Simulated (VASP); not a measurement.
Input of a VASP 6.6.1 run:

Contents of POSCAR:

```
MgSe
1.0
    0.0000000000      2.7255000000      2.7255000000
    2.7255000000      0.0000000000      2.7255000000
    2.7255000000      2.7255000000      0.0000000000
Se Mg
1 1
Direct
    0.5000000000      0.5000000000      0.5000000000
    0.0000000000      0.0000000000      0.0000000000
```

INCAR.step1

```
ALGO = Normal ; EDIFF = 1E-5
ENCUT = 520 ; GGA = PE
GGA_COMPAT = False ; ISIF = 2
ISMEAR = 1 ; LASPH = True
LCHARG = False ; LREAL = False
LWAVE = True ; NBANDS = 11
NELM = 120 ; PREC = Accurate
SIGMA = 0.05
```

INCAR.step2

```
AEXX = 0.5 ; AGGAC = 1.0
AGGAX = 0.5 ; ALDAC = 0.0
ALDAX = 0.5 ; ALGO = Normal
EDIFF = 1E-6 ; ENCUT = 520
GGA = B5 ; GGA_COMPAT = False
ISIF = 2 ; ISMEAR = 1
ISTART = 1 ; LASPH = True
LCHARG = False ; LHFCALC = True
LREAL = False ; LWAVE = False
NBANDS = 11 ; NELM = 120
PREC = Accurate ; PRECFOCK = Normal
SIGMA = 0.05
```

Contents of KPOINTS:

```
k-points
0
Gamma
  4 4 4
```

Potentials or basis: VASP PAW PBE potentials, release 64 (Se, Mg).

The run is started by

```console
$ cat potpaw_PBE.64/Se/POTCAR potpaw_PBE.64/Mg/POTCAR > POTCAR
$ cp INCAR.step1 INCAR
$ mpirun -np 1 vasp_std > vasp.out
$ cp INCAR.step2 INCAR
$ mpirun -np 1 vasp_std > vasp.out
```

(1) What does it give for the band gap on the k mesh?

(2) Predict the pressure.

## Answers

(1) 5.13 eV (least direct gap 6.32 eV).

(2) 1.2 GPa.

Caveat: the k points lie up to 0.50 Å⁻¹ apart; the PAW data sets were made with another functional, which shifts forces and pressure a little.

The BHLYP single point behind this (2 atoms in its input) took 95 s on one MPI rank of AMD EPYC 9R45 (Zen 5). The host was shared with other jobs, which can slow a run.
